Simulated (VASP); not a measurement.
# Al7GaN8 (P3m1) in VASP: further runs

Runs on Al7GaN8. Level: PBEsol. Tasks: single point.

Everything below comes from runs of VASP 6.6.1. Logs are shortened: lines on timing, memory, paths and dates and some standing lists are left out, and cuts for length are marked.

### 1 The cell of the first run

It takes space group P3m1 (No. 156, trigonal). Conventional cell: a = 6.247 Å, b = 6.247 Å, c = 4.998 Å, α = 90.00°, β = 90.00°, γ = 120.00°. Ga (site symmetry 3m) has 4 N at 1.90 Å within 2.5 Å. Al (site symmetry m) has 4 N at 1.90 Å within 2.5 Å. Al (site symmetry m) has 4 N at 1.90 Å within 2.5 Å. Al (site symmetry 3m) has 4 N at 1.90 Å within 2.5 Å. Within 2.5 Å of N (site symmetry 3m) lie 1 Ga at 1.90 Å and 3 Al at 1.90 Å. Within 2.5 Å of N (site symmetry m) lie 4 Al at 1.90 Å. N (site symmetry m) has 3 Al at 1.90 Å and 1 Ga at 1.90 Å within 2.5 Å. N (site symmetry 3m) has 4 Al at 1.90 Å within 2.5 Å.

### 2 Single point, PBEsol

File INCAR:

```
SYSTEM = Al7GaN8
ALGO = Normal
EDIFF = 1E-6
ENCUT = 520
GGA = PS
ISIF = 2
ISMEAR = 0
LASPH = .True.
LCHARG = .True.
LELF = .True.
LREAL = Auto
LVHAR = .True.
LWAVE = .False.
NBANDS = 51
NELM = 100
PREC = Accurate
SIGMA = 0.1
```

File KPOINTS:

```
k-points
0
Gamma
  4 3 3
  0 0 0
```

File POSCAR:

```
Al7GaN8
1.0
    0.0000000000      0.0000000000     -4.9976256400
    3.1233906100      5.4098712300      0.0000000000
    3.1233906100     -5.4098712300      0.0000000000
Ga Al N
1 7 8
Direct
    0.0000000000      0.1666666700      0.3333333300
    0.0000000000      0.1666666700      0.8333333300
    0.0000000000      0.6666666700      0.3333333300
    0.0000000000      0.6666666700      0.8333333300
    0.5000000000      0.3333333300      0.6666666700
    0.5000000000      0.3333333300      0.1666666700
    0.5000000000      0.8333333300      0.6666666700
    0.5000000000      0.8333333300      0.1666666700
    0.6200000000      0.1666666700      0.3333333300
    0.6200000000      0.1666666700      0.8333333300
    0.6200000000      0.6666666700      0.3333333300
    0.6200000000      0.6666666700      0.8333333300
    0.1200000000      0.3333333300      0.6666666700
    0.1200000000      0.3333333300      0.1666666700
    0.1200000000      0.8333333300      0.6666666700
    0.1200000000      0.8333333300      0.1666666700
```

Potentials or basis: VASP PAW PBE potentials, release 64 (Ga_d, Al, N).

Run with:

```
> cat potpaw_PBE.64/Ga_d/POTCAR potpaw_PBE.64/Al/POTCAR potpaw_PBE.64/N/POTCAR > POTCAR
> mpirun -np 1 vasp_std > vasp.out
```

OUTCAR:

```text
SYSTEM = Al7GaN8
   EDIFF = 1E-6
   ENCUT = 520
   GGA = PS
   ISIF = 2
   ISMEAR = 0
   LASPH = .True.
   LREAL = Auto
   NELM = 100
   PREC = Accurate

 ion  position               nearest neighbor table
   1  0.000  0.167  0.333-   9 1.90  14 1.90  13 1.90  16 1.90   6 3.08   6 3.08   8 3.08   5 3.08
                             5 3.08   8 3.08   4 3.12   4 3.12   2 3.12   3 3.12   2 3.12   3 3.12
   2  0.000  0.167  0.833-  10 1.90  13 1.90  14 1.90  15 1.90   5 3.08   5 3.08   7 3.08   6 3.08
                             6 3.08   7 3.08   3 3.12   3 3.12   4 3.12   1 3.12   1 3.12   4 3.12
   3  0.000  0.667  0.333-  11 1.90  16 1.90  15 1.90  14 1.90   8 3.08   8 3.08   6 3.08   6 3.08
                             7 3.08   7 3.08   2 3.12   2 3.12   4 3.12   1 3.12   4 3.12   1 3.12
   4  0.000  0.667  0.833-  12 1.90  15 1.90  13 1.90  16 1.90   7 3.08   7 3.08   8 3.08   5 3.08
                             5 3.08   8 3.08   1 3.12   1 3.12   3 3.12   2 3.12   3 3.12   2 3.12
   5  0.500  0.333  0.667-  13 1.90  10 1.90  12 1.90   9 1.90   2 3.08   2 3.08   4 3.08   1 3.08
                             1 3.08   4 3.08   8 3.12   8 3.12   7 3.12   6 3.12   6 3.12   7 3.12
   6  0.500  0.333  0.167-  14 1.90   9 1.90  11 1.90  10 1.90   1 3.08   1 3.08   3 3.08   2 3.08
                             2 3.08   3 3.08   7 3.12   7 3.12   5 3.12   8 3.12   5 3.12   8 3.12
   7  0.500  0.833  0.667-  15 1.90  12 1.90  10 1.90  11 1.90   4 3.08   4 3.08   2 3.08   2 3.08
                             3 3.08   3 3.08   6 3.12   6 3.12   5 3.12   8 3.12   8 3.12   5 3.12
   8  0.500  0.833  0.167-  16 1.90  11 1.90  12 1.90   9 1.90   3 3.08   3 3.08   4 3.08   1 3.08
                             1 3.08   4 3.08   5 3.12   5 3.12   6 3.12   7 3.12   7 3.12   6 3.12
   9  0.620  0.167  0.333-   1 1.90   6 1.90   5 1.90   8 1.90
  10  0.620  0.167  0.833-   2 1.90   5 1.90   6 1.90   7 1.90
  11  0.620  0.667  0.333-   3 1.90   8 1.90   7 1.90   6 1.90
  12  0.620  0.667  0.833-   4 1.90   7 1.90   5 1.90   8 1.90
  13  0.120  0.333  0.667-   5 1.90   2 1.90   4 1.90   1 1.90
  14  0.120  0.333  0.167-   6 1.90   1 1.90   3 1.90   2 1.90
  15  0.120  0.833  0.667-   7 1.90   4 1.90   2 1.90   3 1.90
  16  0.120  0.833  0.167-   8 1.90   3 1.90   4 1.90   1 1.90

  LATTYP: Found a hexagonal cell.
 ALAT       =     6.2467812214
 C/A-ratio  =     0.8000321226

  Lattice vectors:

 A1 = (   3.1233906100,   5.4098712300,   0.0000000000)
 A2 = (   3.1233906100,  -5.4098712300,   0.0000000000)
 A3 = (   0.0000000000,   0.0000000000,  -4.9976256400)

Analysis of symmetry for initial positions (statically):
=====================================================================
 Subroutine PRICEL returns:
 Original cell was already a primitive cell.

 Routine SETGRP: Setting up the symmetry group for a
 hexagonal supercell.

 Subroutine GETGRP returns: Found  6 space group operations
 (whereof  2 operations were pure point group operations)
 out of a pool of 24 trial point group operations.

The static configuration has the point symmetry C_1h.
 The point group associated with its full space group is C_3v.

Analysis of symmetry for dynamics (positions and initial velocities):
=====================================================================
 Subroutine PRICEL returns:
 Original cell was already a primitive cell.

 Routine SETGRP: Setting up the symmetry group for a
 hexagonal supercell.

 Subroutine GETGRP returns: Found  6 space group operations
 (whereof  2 operations were pure point group operations)
 out of a pool of 24 trial point group operations.

The dynamic configuration has the point symmetry C_1h.
 The point group associated with its full space group is C_3v.

 Subroutine INISYM returns: Found  6 space group operations
 (whereof  2 operations are pure point group operations),
 and found     1 'primitive' translations

----------------------------------------------------------------------------------------

                                     Primitive cell

  volume of cell :     168.8912

  direct lattice vectors                    reciprocal lattice vectors
     0.000000000  0.000000000 -4.997625640     0.000000000  0.000000000 -0.200095020
     3.123390610  5.409871230  0.000000000     0.160082443  0.092423642  0.000000000
     3.123390610 -5.409871230  0.000000000     0.160082443 -0.092423642  0.000000000

  length of vectors
     4.997625640  6.246781221  6.246781221     0.200095020  0.184847283  0.184847283

  position of ions in fractional coordinates (direct lattice)
[... 47 lines left out ...]
     0.000000000  0.000000000 -0.050023755     0.250000000  0.000000000  0.000000000
     0.053360814  0.030807881  0.000000000     0.000000000  0.333333333 -0.000000000
     0.053360814 -0.030807881  0.000000000     0.000000000 -0.000000000  0.333333333

  Length of vectors
     0.050023755  0.061615761  0.061615761

  Shift w.r.t. Gamma in fractional coordinates (k-lattice)
     0.000000000  0.000000000  0.000000000

 Subroutine IBZKPT returns following result:
 ===========================================

 Found     10 irreducible k-points:

 Following reciprocal coordinates:
            Coordinates               Weight
  0.000000  0.000000  0.000000      1.000000
  0.250000  0.000000  0.000000      2.000000
  0.500000  0.000000  0.000000      1.000000
  0.000000  0.333333  0.000000      6.000000
  0.250000  0.333333  0.000000      6.000000
  0.250000  0.000000  0.333333      6.000000
  0.500000  0.333333  0.000000      6.000000
  0.000000  0.333333  0.333333      2.000000
  0.250000  0.333333  0.333333      4.000000
  0.500000  0.333333  0.333333      2.000000
   k-points           NKPTS =     10   k-points in BZ     NKDIM =     10   number of bands    NBANDS=     51
   number of dos      NEDOS =    301   number of ions     NIONS =     16
   total plane-waves  NPLWV =  92160
   dimension x,y,z NGX =    40 NGY =   48 NGZ =   48
   dimension x,y,z NGXF=    80 NGYF=   96 NGZF=   96
   ions per type =               1   7   8
   NGX,Y,Z   is equivalent  to a cutoff of  13.31, 12.77, 12.77 a.u.
   NGXF,Y,Z  is equivalent  to a cutoff of  26.61, 25.55, 25.55 a.u.
 SYSTEM =  Al7GaN8
   PREC   = accura    normal or accurate (medium, high low for compatibility)
   ISTART =      0    job   : 0-new  1-cont  2-samecut
   ICHARG =      2    charge: 1-file 2-atom 10-const
   ISPIN  =      1    spin polarized calculation?
   LNONCOLLINEAR =      F non collinear calculations
   LSORBIT =      F    spin-orbit coupling
   LASPH  =      T    aspherical Exc in radial PAW
   ENCUT  =  520.0 eV  38.22 Ry    6.18 a.u.   9.29 11.61 11.61*2*pi/ulx,y,z
   NELM   =    100;   NELMIN=  2; NELMDL= -5     # of ELM steps
   EDIFF  = 0.1E-05   stopping-criterion for ELM
   LREAL  =      T    real-space projection
   EDIFFG = 0.1E-04   stopping-criterion for IOM
   NSW    =      0    number of steps for IOM
   IBRION =     -1    ionic relax: 0-MD 1-quasi-New 2-CG
   NFREE  =      0    steps in history (QN), initial steepest desc. (CG)
   ISIF   =      2    stress and relaxation
   ISYM   =      2    0-nonsym 1-usesym 2-fastsym
   POTIM  = 0.5000    time-step for ionic-motion
   TEBEG  =    0.0;   TEEND  =   0.0 temperature during run
   PSTRESS=    0.0 pullay stress
   NELECT =      74.0000    total number of electrons
   NUPDOWN=      -1.0000    fix difference up-down
   EMIN   =  10.00;   EMAX   =-10.00  energy-range for DOS
   EFERMI =   0.00;   METHOD = LEGACY
   ISMEAR =     0;   SIGMA  =   0.10  broadening in eV -4-tet -1-fermi 0-gaus
   EFERMI_NEDOS =   21; number of points for ismear=-14 and -15
   IALGO  =     38    algorithm
   IMIX   =      4    mixing-type and parameters
     AMIX     =   0.40;   BMIX     =  1.00
     AMIX_MAG =   1.60;   BMIX_MAG =  1.00
  volume/ion in A,a.u.               =      10.56        71.23
  Fermi-wavevector in a.u.,A,eV,Ry     =   1.243416  2.349715 21.035738  1.546083
  Thomas-Fermi vector in A             =   2.377728
   LORBIT       =      0    0 simple, 1 ext, 2 COOP (PROOUT), +10 PAW based schemes
   GGA     = PS    functional components
   LHFCALC =     F    Hartree Fock is set to
   AEXX    =    0.0000 exact exchange contribution
   IVDW    =     0    specifies the selected vdW correction
   LEPSILON=     F    determine dielectric tensor
   LRPA    =     F    only Hartree local field effects (RPA)
 non-spin polarized calculation
 Gauss-broadening in eV      SIGMA  =   0.10
  energy-cutoff  :      520.00
  volume of cell :      168.89
 maximum number of plane-waves:      4566
 NGX is ok and might be reduce to    40
   NGX = 19   NGY = 23   NGZ = 23

 number of electron      73.9999994 magnetization

 Free energy of the ion-electron system (eV)
  ---------------------------------------------------
  ext. energy  EPLUGINS =         0.00000000
  ---------------------------------------------------
  free energy    TOTEN  =      -122.59750839 eV

  energy without entropy =     -122.59750839  energy(sigma->0) =     -122.59750839

 E-fermi :   6.4221     XC(G=0): -11.2190

 val. band max:        5.9585591168   @ k =   0.0000   0.0000   0.0000
 cond. band min:       9.7741849934   @ k =   0.0000   0.0000   0.0000
 fundamental gap:      3.8156258766
 Fermi energy:         6.4221288576

 k-point     1 :       0.0000    0.0000    0.0000
  band No.  band energies     occupation
      1      -9.3411      2.00000
      2      -7.8605      2.00000
      3      -7.8562      2.00000
      4      -7.8562      2.00000
      5      -7.3571      2.00000
      6      -6.8753      2.00000
[... 509 lines left out ...]
     48      14.6613      0.00000
     49      15.1647      0.00000
 [bands above 49 left out]

------------------------ aborting loop because EDIFF is reached ----------------------------------------

  FORCE on cell =-STRESS in cart. coord.  units (eV):
  Direction    XX          YY          ZZ          XY          YZ          ZX
  --------------------------------------------------------------------------------------
  -------------------------------------------------------------------------------------
  Total       -0.2326868     -0.2326868      2.0805628      0.0000000     -0.0000000      0.0000000
  in kB       -2.2073711     -2.2073711     19.7371512      0.0000000     -0.0000000      0.0000000
  external PRESSURE =       5.1074697 kB  Pullay stress =       0.0000000 kB

 VOLUME and BASIS-vectors are now :
 -----------------------------------------------------------------------------
  energy-cutoff  :      520.00
  volume of cell :      168.89
      direct lattice vectors                 reciprocal lattice vectors
     0.000000000  0.000000000 -4.997625640     0.000000000  0.000000000 -0.200095020
     3.123390610  5.409871230  0.000000000     0.160082443  0.092423642  0.000000000
     3.123390610 -5.409871230  0.000000000     0.160082443 -0.092423642  0.000000000

 POSITION                                       TOTAL-FORCE (eV/Angst)
 -----------------------------------------------------------------------------------
      1.56170     -0.90165      0.00000         0.000000      0.000000     -0.024315
      3.12339     -3.60658      0.00000        -0.033310     -0.019232     -0.102112
      3.12339      1.80329      0.00000         0.033310     -0.019232     -0.102112
      4.68509     -0.90165      0.00000         0.000000      0.038464     -0.102112
      3.12339     -1.80329     -2.49881        -0.003906      0.002255     -0.133744
      1.56170      0.90165     -2.49881         0.000000     -0.004510     -0.133744
[... 8 lines left out ...]
      4.68509      0.90165     -0.59972         0.000000      0.000000      0.133575
      3.12339      3.60658     -0.59972        -0.794081     -0.458463     -0.229107
 -----------------------------------------------------------------------------------
    total drift:                                0.000016      0.000085      0.012377

  FREE ENERGIE OF THE ION-ELECTRON SYSTEM (eV)
  ---------------------------------------------------
  free  energy   TOTEN  =      -122.5975083926 eV

  energy  without entropy=     -122.5975083926  energy(sigma->0) =     -122.59750839
```

It took 83 s on 1 thread of Intel Xeon 6975P-C (Granite Rapids), shared host; peak memory 0.31 GiB.

What came out:

```yaml
Free_energy: -122.5975 eV
Pressure: 0.5 GPa
Largest_force: 1.108 eV/Å
Band_gap_on_the_k_mesh: 3.82 eV, direct
```

Forces on the atoms (eV/Å):
```
Ga   0.000  0.000 -0.024
Al  -0.033 -0.019 -0.102
Al   0.033 -0.019 -0.102
Al   0.000  0.038 -0.102
Al  -0.004  0.002 -0.134
Al   0.000 -0.005 -0.134
Al   0.000  0.000 -0.126
Al   0.004  0.002 -0.134
N    0.000  0.000  1.108
N    0.003  0.002  0.101
N   -0.003  0.002  0.101
N    0.000 -0.003  0.101
N    0.794 -0.458 -0.229
N    0.000  0.917 -0.229
N    0.000  0.000  0.134
N   -0.794 -0.458 -0.229
```

Stress tensor (GPa, compression positive):
```
-0.22  0.00  0.00
 0.00 -0.22  0.00
 0.00  0.00  1.97
```

Levels at points of the mesh, in eV from the valence-band top:
```tsv
k point	band 33	band 34	band 35	band 36	band 37	band 38	band 39	band 40	band 41	band 42
(0.00, 0.00, 0.00)	-0.69	-0.69	-0.14	-0.14	0.00	3.82	5.25	5.61	5.61	5.73
(0.50, 0.00, 0.00)	-1.22	-0.61	-0.61	-0.44	-0.44	4.79	5.07	5.07	5.10	5.24
```

Caveat: the PAW data sets were made with another functional, which shifts forces and pressure a little. PBEsol gaps usually lie below the measured ones, often by a third to a half.

### 3 Single point, PBEsol

Changes to INCAR since step 2:

```diff
@@ -14,4 +14,4 @@
 NBANDS = 51
-NELM = 100
+NELM = 80
 PREC = Accurate
-SIGMA = 0.1
+SIGMA = 0.02
```

File KPOINTS:

```
k-points
0
Gamma
  6 6 6
  0 0 0
```

File POSCAR:

```
Al7GaN8
1.0
    0.0000000000      0.0000000000     -5.0147202517
    3.1211334086      5.4059616409      0.0000000000
    3.1211334086     -5.4059616409      0.0000000000
Ga Al N
1 7 8
Direct
   -0.0006472902      0.1666666667      0.3333333333
    0.0004223865      0.1661219524      0.8330609762
    0.0004223865      0.6669390238      0.3338780476
    0.0004223865      0.6669390238      0.8330609762
    0.5006670681      0.3341458799      0.6682917599
    0.5006670681      0.3341458799      0.1658541201
    0.5009706441      0.8333333333      0.6666666667
    0.5006670681      0.8317082401      0.1658541201
    0.6090811122      0.1666666667      0.3333333333
    0.6205827830      0.1662318603      0.8331159302
    0.6205827830      0.6668840698      0.3337681397
    0.6205827830      0.6668840698      0.8331159302
    0.1218859837      0.3368208860      0.6736417720
    0.1218859837      0.3368208860      0.1631791140
    0.1199208703      0.8333333333      0.6666666667
    0.1218859837      0.8263582280      0.1631791140
```

Potentials or basis: VASP PAW PBE potentials, release 64 (Ga_d, Al, N).

Run with:

```
> cat potpaw_PBE.64/Ga_d/POTCAR potpaw_PBE.64/Al/POTCAR potpaw_PBE.64/N/POTCAR > POTCAR
> mpirun -np 1 vasp_std > vasp.out
```

It took 5.4 min on 1 thread of Intel Xeon Platinum 8488C (Sapphire Rapids), shared host; peak memory 0.38 GiB.

It converged, with:

```
Free energy            : -122.6916 eV
Pressure               : 0.0 GPa
Largest force          : 0.013 eV/Å
Band gap on the k mesh : 3.78 eV, direct
```

Forces on the atoms (eV/Å):
```
Ga   0.000  0.000  0.001
Al  -0.002 -0.001  0.004
Al   0.002 -0.001  0.004
Al   0.000  0.002  0.004
Al   0.000  0.000  0.004
Al   0.000  0.000  0.004
Al   0.000  0.000  0.003
Al   0.000  0.000  0.004
N    0.000  0.000 -0.013
N    0.001  0.001 -0.004
N   -0.001  0.001 -0.004
N    0.000 -0.001 -0.004
N   -0.007  0.004  0.001
N    0.000 -0.008  0.001
N    0.000  0.000 -0.003
N    0.007  0.004  0.001
```

Levels at points of the mesh, in eV from the valence-band top:
| k point | band 34 | band 35 | band 36 | band 37 | band 38 | band 39 | band 40 | band 41 |
| --- | --- | --- | --- | --- | --- | --- | --- | --- |
| (0.00, 0.00, 0.00) | -0.67 | -0.13 | -0.13 | 0.00 | 3.78 | 5.29 | 5.63 | 5.63 |
| (0.50, 0.00, 0.00) | -0.60 | -0.60 | -0.41 | -0.41 | 4.78 | 5.13 | 5.13 | 5.17 |
| (0.00, 0.50, 0.00) | -0.50 | -0.47 | -0.42 | -0.31 | 5.52 | 5.61 | 5.82 | 5.94 |
| (0.50, 0.50, 0.00) | -1.07 | -1.02 | -0.90 | -0.89 | 5.97 | 6.25 | 6.34 | 6.38 |

Caveat: the PAW data sets were made with another functional, which shifts forces and pressure a little. PBEsol gaps usually lie below the measured ones, often by a third to a half.
